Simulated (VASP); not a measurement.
# PtSeO in VASP: notebook, part 2 of 2

VASP 6.6.1. Earlier steps stand in the parts before.

**3. Single point, r2SCAN**

This run uses another cell than the first one.

Contents of POSCAR:

```
PtSeO
1.0
    3.4379106361      0.0000000000      0.0000000000
   -1.7189553180      2.9773179468      0.0000000000
    0.0000000000      0.0000000000     29.2963762120
Pt O Se
1 1 1
Direct
    0.0000000000      0.0000000000      0.3114578408
    0.3333333333      0.6666666667      0.3434677103
    0.6666666667      0.3333333333      0.2666901398
```

Contents of INCAR.step1:

```
PREC     = Accurate       # precision mode
ENCUT    = 520            # plane-wave cutoff, eV
ISMEAR   = 0              # smearing method
SIGMA    = 0.01           # smearing width, eV
LREAL    = F              # projectors in reciprocal space
LASPH    = T              # aspherical terms in the spheres
NELM     = 100            # most SCF steps
LDIPOL   = T            
IDIPOL   = 3            
DIPOL    = 0.5 0.5 0.307
NBANDS   = 18             # bands
GGA      = PE             # functional
ALGO     = Normal         # electronic algorithm
EDIFF    = 1E-4           # SCF threshold, eV
LWAVE    = T              # write WAVECAR
LCHARG   = F              # write CHGCAR
```

Contents of INCAR.step2:

```
PREC     = Accurate       # precision mode
ENCUT    = 520            # plane-wave cutoff, eV
EDIFF    = 1E-6           # SCF threshold, eV
ISMEAR   = 0              # smearing method
SIGMA    = 0.01           # smearing width, eV
LREAL    = F              # projectors in reciprocal space
LASPH    = T              # aspherical terms in the spheres
NELM     = 100            # most SCF steps
ALGO     = Normal         # electronic algorithm
ISIF     = 2              # what is computed and relaxed
LWAVE    = F              # write WAVECAR
LCHARG   = F              # write CHGCAR
LDIPOL   = T            
IDIPOL   = 3            
DIPOL    = 0.5 0.5 0.307
METAGGA  = R2SCAN         # meta-GGA
LMIXTAU  = T            
NBANDS   = 18             # bands
ISTART   = 1
```

Contents of KPOINTS:

```
Automatic mesh
0
Gamma
  12 12 1
```

Potentials or basis: VASP PAW PBE potentials, release 64 (Pt, O, Se).

The run is started by

```console
> cat potpaw_PBE.64/Pt/POTCAR potpaw_PBE.64/O/POTCAR potpaw_PBE.64/Se/POTCAR > POTCAR
> cp INCAR.step1 INCAR
> mpirun -np 1 vasp_std > vasp.out
> cp INCAR.step2 INCAR
> mpirun -np 1 vasp_std > vasp.out
```

OUTCAR:

```text
PREC = Accurate
   ENCUT = 520
   EDIFF = 1E-6
   ISMEAR = 0
   LREAL = F
   LASPH = T
   NELM = 100
   ISIF = 2
   METAGGA = R2SCAN
   ISTART = 1

 ion  position               nearest neighbor table
   1  0.000  0.000  0.311-   2 2.20   2 2.20   2 2.20   3 2.38   3 2.38   3 2.38
   2  0.333  0.667  0.343-   1 2.20   1 2.20   1 2.20
   3  0.667  0.333  0.267-   1 2.38   1 2.38   1 2.38

  LATTYP: Found a hexagonal cell.
 ALAT       =     3.4379106361
 C/A-ratio  =     8.5215642037

  Lattice vectors:

 A1 = (   3.4379106361,   0.0000000000,   0.0000000000)
 A2 = (  -1.7189553180,   2.9773179468,   0.0000000000)
 A3 = (   0.0000000000,   0.0000000000,  29.2963762120)

Analysis of symmetry for initial positions (statically):
=====================================================================
 Subroutine PRICEL returns:
 Original cell was already a primitive cell.

 Routine SETGRP: Setting up the symmetry group for a
 hexagonal supercell.

 Subroutine GETGRP returns: Found  6 space group operations
 (whereof  6 operations were pure point group operations)
 out of a pool of 24 trial point group operations.

The static configuration has the point symmetry C_3v.

Analysis of symmetry for dynamics (positions and initial velocities):
=====================================================================
 Subroutine PRICEL returns:
 Original cell was already a primitive cell.

 Routine SETGRP: Setting up the symmetry group for a
 hexagonal supercell.

 Subroutine GETGRP returns: Found  6 space group operations
 (whereof  6 operations were pure point group operations)
 out of a pool of 24 trial point group operations.

The dynamic configuration has the point symmetry C_3v.

 Subroutine INISYM returns: Found  6 space group operations
 (whereof  6 operations are pure point group operations),
 and found     1 'primitive' translations

----------------------------------------------------------------------------------------

                                     Primitive cell

  volume of cell :     299.8705

  direct lattice vectors                    reciprocal lattice vectors
     3.437910636  0.000000000  0.000000000     0.290874344  0.167936381  0.000000000
    -1.718955318  2.977317947  0.000000000     0.000000000  0.335872761  0.000000000
     0.000000000  0.000000000 29.296376212     0.000000000  0.000000000  0.034133914

  length of vectors
     3.437910636  3.437910636 29.296376212     0.335872761  0.335872761  0.034133914

  position of ions in fractional coordinates (direct lattice)
     0.000000000  0.000000000  0.311457841
     0.333333333  0.666666667  0.343467710
     0.666666667  0.333333333  0.266690140

  ion indices of the primitive-cell ions
   primitive index   ion index
                 1           1
                 2           2
                 3           3

----------------------------------------------------------------------------------------

 KPOINTS: Automatic mesh

Automatic generation of k-mesh.
 Grid dimensions read from file:
 generate k-points for:   12   12    1

 Generating k-lattice:

  Cartesian coordinates                     Fractional coordinates (reciprocal lattice)
     0.024239529  0.013994698  0.000000000     0.083333333 -0.000000000  0.000000000
     0.000000000  0.027989397  0.000000000     0.000000000  0.083333333  0.000000000
     0.000000000  0.000000000  0.034133914     0.000000000  0.000000000  1.000000000

  Length of vectors
     0.027989397  0.027989397  0.034133914

  Shift w.r.t. Gamma in fractional coordinates (k-lattice)
     0.000000000  0.000000000  0.000000000

 Subroutine IBZKPT returns following result:
 ===========================================

 Found     19 irreducible k-points:

 Following reciprocal coordinates:
            Coordinates               Weight
  0.000000  0.000000  0.000000      1.000000
  0.083333  0.000000  0.000000      6.000000
  0.166667  0.000000  0.000000      6.000000
  0.250000  0.000000  0.000000      6.000000
  0.333333  0.000000  0.000000      6.000000
  0.416667  0.000000  0.000000      6.000000
[... 11 lines left out ...]
  0.333333  0.250000  0.000000     12.000000
  0.333333  0.333333  0.000000      2.000000
   k-points           NKPTS =     19   k-points in BZ     NKDIM =     19   number of bands    NBANDS=     18
   number of dos      NEDOS =    301   number of ions     NIONS =      3
   total plane-waves  NPLWV = 175616
   dimension x,y,z NGX =    28 NGY =   28 NGZ =  224
   dimension x,y,z NGXF=    56 NGYF=   56 NGZF=  448
   ions per type =               1   1   1
   NGX,Y,Z   is equivalent  to a cutoff of  13.54, 13.54, 12.71 a.u.
   NGXF,Y,Z  is equivalent  to a cutoff of  27.08, 27.08, 25.42 a.u.
 SYSTEM =  unknown system
   PREC   = accura    normal or accurate (medium, high low for compatibility)
   ISTART =      1    job   : 0-new  1-cont  2-samecut
   ICHARG =      0    charge: 1-file 2-atom 10-const
   ISPIN  =      1    spin polarized calculation?
   LNONCOLLINEAR =      F non collinear calculations
   LSORBIT =      F    spin-orbit coupling
   LASPH  =      T    aspherical Exc in radial PAW
   ENCUT  =  520.0 eV  38.22 Ry    6.18 a.u.   6.39  6.39 54.47*2*pi/ulx,y,z
   NELM   =    100;   NELMIN=  2; NELMDL=  0     # of ELM steps
   EDIFF  = 0.1E-05   stopping-criterion for ELM
   LREAL  =      F    real-space projection
   EDIFFG = 0.1E-04   stopping-criterion for IOM
   NSW    =      0    number of steps for IOM
   IBRION =     -1    ionic relax: 0-MD 1-quasi-New 2-CG
   NFREE  =      0    steps in history (QN), initial steepest desc. (CG)
   ISIF   =      2    stress and relaxation
   ISYM   =      2    0-nonsym 1-usesym 2-fastsym
   POTIM  = 0.5000    time-step for ionic-motion
   TEBEG  =    0.0;   TEEND  =   0.0 temperature during run
   PSTRESS=    0.0 pullay stress
   NELECT =      22.0000    total number of electrons
   NUPDOWN=      -1.0000    fix difference up-down
   EMIN   =  10.00;   EMAX   =-10.00  energy-range for DOS
   EFERMI =   0.00;   METHOD = LEGACY
   ISMEAR =     0;   SIGMA  =   0.01  broadening in eV -4-tet -1-fermi 0-gaus
   EFERMI_NEDOS =   21; number of points for ismear=-14 and -15
   IALGO  =     38    algorithm
   IMIX   =      4    mixing-type and parameters
     AMIX     =   0.40;   BMIX     =  1.00
     AMIX_MAG =   1.60;   BMIX_MAG =  1.00
  volume/ion in A,a.u.               =      99.96       674.54
  Fermi-wavevector in a.u.,A,eV,Ry     =   0.685337  1.295100  6.390486  0.469687
  Thomas-Fermi vector in A             =   1.765250
   LORBIT       =      0    0 simple, 1 ext, 2 COOP (PROOUT), +10 PAW based schemes
   METAGGA = R2SCAN    functional components
   LHFCALC =     F    Hartree Fock is set to
   AEXX    =    0.0000 exact exchange contribution
   IVDW    =     0    specifies the selected vdW correction
   LEPSILON=     F    determine dielectric tensor
   LRPA    =     F    only Hartree local field effects (RPA)
 non-spin polarized calculation
 Gauss-broadening in eV      SIGMA  =   0.01
  energy-cutoff  :      520.00
  volume of cell :      299.87
 maximum number of plane-waves:      8131
 NGX is ok and might be reduce to    28
   NGX = 13   NGY = 13   NGZ =109

 number of electron      21.9999998 magnetization

 dipolmoment           0.000000      0.000000      0.162050 electrons x Angstroem

 Free energy of the ion-electron system (eV)
  ---------------------------------------------------
  ext. energy  EPLUGINS =         0.00000000
  ---------------------------------------------------
  free energy    TOTEN  =       -72.52869415 eV

  energy without entropy =      -72.52869415  energy(sigma->0) =      -72.52869415

 E-fermi :  -4.6114     XC(G=0):  -2.1192

 val. band max:       -4.7125448093   @ k =   0.1667   0.0833   0.0000
 cond. band min:      -3.7120076328   @ k =   0.3333   0.3333   0.0000
 fundamental gap:      1.0005371766
 Fermi energy:        -4.6114133432

 k-point     1 :       0.0000    0.0000    0.0000
  band No.  band energies     occupation
      1     -22.9719      2.00000
      2     -19.4540      2.00000
      3     -10.7364      2.00000
      4     -10.7364      2.00000
      5     -10.5188      2.00000
      6      -7.7840      2.00000
[... 376 lines left out ...]
      5      -9.4930      2.00000
      6      -8.8393      2.00000
[... 10 lines left out ...]
     17       5.5499      0.00000
     18       6.2065      0.00000

------------------------ aborting loop because EDIFF is reached ----------------------------------------

 vacuum level on the upper side and lower side of the slab       (xc-potential included)         1.405        -1.408

  FORCE on cell =-STRESS in cart. coord.  units (eV):
  Direction    XX          YY          ZZ          XY          YZ          ZX
  --------------------------------------------------------------------------------------
  -------------------------------------------------------------------------------------
  Total        0.1854327      0.1854327      0.0670547      0.0000000     -0.0000000      0.0000000
  in kB        0.9907478      0.9907478      0.3582665      0.0000000     -0.0000000      0.0000000
  external PRESSURE =       0.7799207 kB  Pullay stress =       0.0000000 kB

 VOLUME and BASIS-vectors are now :
 -----------------------------------------------------------------------------
  energy-cutoff  :      520.00
  volume of cell :      299.87
      direct lattice vectors                 reciprocal lattice vectors
     3.437910636  0.000000000  0.000000000     0.290874344  0.167936381  0.000000000
    -1.718955318  2.977317947  0.000000000     0.000000000  0.335872761  0.000000000
     0.000000000  0.000000000 29.296376212     0.000000000  0.000000000  0.034133914

 POSITION                                       TOTAL-FORCE (eV/Angst)
 -----------------------------------------------------------------------------------
      0.00000      0.00000      9.12459        -0.000000      0.000000     -0.003038
     -0.00000      1.98488     10.06236        -0.000000     -0.000000      0.044490
      1.71896      0.99244      7.81305         0.000000      0.000000     -0.041452
 -----------------------------------------------------------------------------------
    total drift:                                0.000000      0.000000      0.001519

  FREE ENERGIE OF THE ION-ELECTRON SYSTEM (eV)
  ---------------------------------------------------
  free  energy   TOTEN  =       -72.5286941477 eV

  energy  without entropy=      -72.5286941477  energy(sigma->0) =      -72.52869415

 vacuum level on the upper side and lower side of the slab         3.267         0.402
```

Wall time 21 min (1 thread of Intel Xeon 8259CL, shared host); peak memory 0.54 GiB.

Results:

```yaml
Free_energy: -72.5287 eV
Largest_force: 0.044 eV/Å
Band_gap_on_the_k_mesh: 1.00 eV (least direct gap 1.42 eV)
```

Forces in eV/Å, atoms in the order of the input:
```
Pt   0.000  0.000 -0.003
O    0.000  0.000  0.044
Se   0.000  0.000 -0.041
```

Caveat: the PAW data sets were made with another functional, which shifts forces and pressure a little; spin-orbit coupling is left out, which moves the levels of the heavy elements.
